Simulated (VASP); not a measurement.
Set up this calculation in VASP 6.6.1, as the native input.

* Task: single point
* Functional: PBE
* Potentials or basis: VASP PAW PBE potentials, release 64 (Sn_d, Se)
* Cutoff: 520 eV
* k mesh: 4 × 6 × 6
* Occupations: gaussian, width 0.02 eV
* Spin: no spin polarisation
* Dipole correction: no
* Further INCAR settings: ALGO = Normal; EDIFF = 1e-06; NBANDS = 50

The structure of SnSe lies in POSCAR:

```
SnSe
1.0
   11.7965395161      0.0000000000      0.0000000000
    0.0000000000      4.2052235559      0.0000000000
    0.0000000000      0.0000000000      4.5679500764
Sn Se
4 4
Direct
    0.1214436979      0.2500000000      0.1165651841
    0.3785563021      0.7500000000      0.6165651841
    0.6214436979      0.2500000000      0.3834348159
    0.8785563021      0.7500000000      0.8834348159
    0.3548258828      0.2500000000      0.0239475986
    0.1451741172      0.7500000000      0.5239475986
    0.8548258828      0.2500000000      0.4760524014
    0.6451741172      0.7500000000      0.9760524014
```

The input as run:

INCAR

```
ALGO = Normal ; EDIFF = 1E-6
ENCUT = 520 ; GGA = PE
ISIF = 2 ; ISMEAR = 0
KPAR = 2 ; LASPH = True
LCHARG = False ; LREAL = False
LWAVE = False ; NBANDS = 50
NELM = 100 ; PREC = Accurate
SIGMA = 0.02
```

KPOINTS

```
k-points
0
Gamma
  4 6 6
```

Potentials or basis: VASP PAW PBE potentials, release 64 (Sn_d, Se).

Command:

```bash
$ cat potpaw_PBE.64/Sn_d/POTCAR potpaw_PBE.64/Se/POTCAR > POTCAR
$ mpirun -np 2 vasp_std > vasp.out
```

Results of the run:

| Property | Result |
| --- | --- |
| Pressure | 0.0 GPa |
| Largest force | 0.015 eV/Å |
| Band gap on the k mesh | 0.63 eV (least direct gap 0.87 eV) |

Caveat: semilocal functionals underestimate gaps, and a narrow one can read as zero; spin-orbit coupling is left out, which moves the levels of the heavy elements.

Wall time 120 s on 2 MPI ranks on Intel(R) Xeon(R) 6975P-C (Granite Rapids), with other jobs on the host, peak memory 0.57 GiB a rank.
